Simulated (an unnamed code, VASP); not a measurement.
## One calculation of Al, two programs

INCAR

```
SYSTEM = Al
PREC     = Accurate       ! precision mode
ENCUT    = 520            ! plane-wave cutoff, eV
EDIFF    = 1E-6           ! SCF threshold, eV
ISMEAR   = 0              ! smearing method
SIGMA    = 0.15           ! smearing width, eV
LREAL    = .False.        ! projectors in reciprocal space
LASPH    = .True.         ! aspherical terms in the spheres
NELM     = 100            ! most SCF steps
ALGO     = Fast           ! electronic algorithm
ISIF     = 2              ! what is computed and relaxed
LWAVE    = .False.        ! write WAVECAR
LCHARG   = .False.        ! write CHGCAR
GGA      = PE             ! functional
NBANDS   = 8              ! bands
```

The input KPOINTS:

```
Automatic mesh
0
Gamma
  28 28 28
  0 0 0
```

File POSCAR:

```
Al
1.0
   -1.0390520607      1.6715185324      1.6715185324
    1.6715185324     -1.0390520607      1.6715185324
    1.6715185324      1.6715185324     -1.0390520607
Al
1
Direct
    0.0000000000      0.0000000000      0.0000000000
```

Input for the unnamed code:

```yaml
crystal:
  lattice:
    - [-1.0390520607, 1.6715185324, 1.6715185324]
    - [1.6715185324, -1.0390520607, 1.6715185324]
    - [1.6715185324, 1.6715185324, -1.0390520607]
  atoms:
    - { symbol: Al, position: [0.0, 0.0, 0.0] }
basis:
  ecutwfc: 420
kpoints:
  mp_grid: { grid: [28, 28, 28] }
hamiltonian:
  xc: pbe
scf:
  occupations: { method: gaussian, width: 0.15 }
output:
  forces: true
  stress: true
  eigenvalues: true
```

Alike in both runs: task single point; functional PBE; k mesh 28 × 28 × 28; occupations gaussian, width 0.15 eV; no spin polarisation.

|  | VASP | unnamed code |
| --- | --- | --- |
| version | VASP 6.6.1 | unnamed code |
| potentials or method | VASP PAW PBE potentials, release 64 (Al) | scalar-relativistic, plane waves, PAW |
| plane-wave cutoff (eV) | 520 | 420 |
| valence electrons in the cell | 3 | 3 |

|  | VASP | unnamed code | unnamed code less VASP |
| --- | --- | --- | --- |
| gap on the k mesh at the Fermi level (eV) | none | none | - |
| pressure (GPa) | 12.9 | 12.9 | +0.01 |
| traceless stress, the component that is largest in VASP (GPa) | -2.84 | -2.85 | -0.004 |

A gap of «none» marks a metal or a gap that the smearing closes. With one functional, cell and mesh, what is left measures potentials, basis and numerics.

Time and hardware:

- unnamed code: 15 s of wall time on 1 thread of an Intel Xeon Platinum 8259CL (Skylake/Cascade Lake), started by `dft run input.yaml --threads 1 --pin off --max-ram 2560MiB --backend cpu --events-out ev --progress --plain --runs-dir out`.

Each run was timed once on a host shared with other jobs, which can slow it. A run may also have computed things that aren't shown. The unnamed code was a development build. These times show the scale of the cost.
